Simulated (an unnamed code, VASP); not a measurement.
## N: VASP beside the unnamed code

```
CELL_PARAMETERS angstrom
15.00000 0.00000 0.00000
0.00000 15.50000 0.00000
0.00000 0.00000 16.00000
ATOMIC_POSITIONS crystal
N 0.50186 0.49902 0.46568
N 0.49814 0.50098 0.53432
```

Alike in both runs: functional PBEsol; k mesh 1 × 1 × 1; occupations gaussian, width 0.005 eV; no spin polarisation.

The unnamed code relaxed the structure, and its values are those at the end. VASP's run is a single point on that final structure, the one shown.

|  | VASP | unnamed code |
| --- | --- | --- |
| version | VASP 6.6.1 | unnamed code |
| potentials or method | VASP PAW PBE potentials, release 64 (N) | scalar-relativistic, plane waves, PAW |
| plane-wave cutoff (eV) | 520 | 420 |
| valence electrons in the cell | 10 | 10 |

VASP gave:

* gap on the k mesh at the Fermi level (eV): 8.19
* rms of the force components (eV/Å): 1.083

Task: What did the unnamed code give for the same quantities?

Result: gap on the k mesh at the Fermi level (eV): 8.23; rms of the force components (eV/Å): 0.002.

VASP's potentials were made for PBE, not for PBEsol. One of these differences is far larger than is usual between the two programs; its cause wasn't traced.

Noted on VASP's run: the standard files for N, O and F lose accuracy on very short bonds.
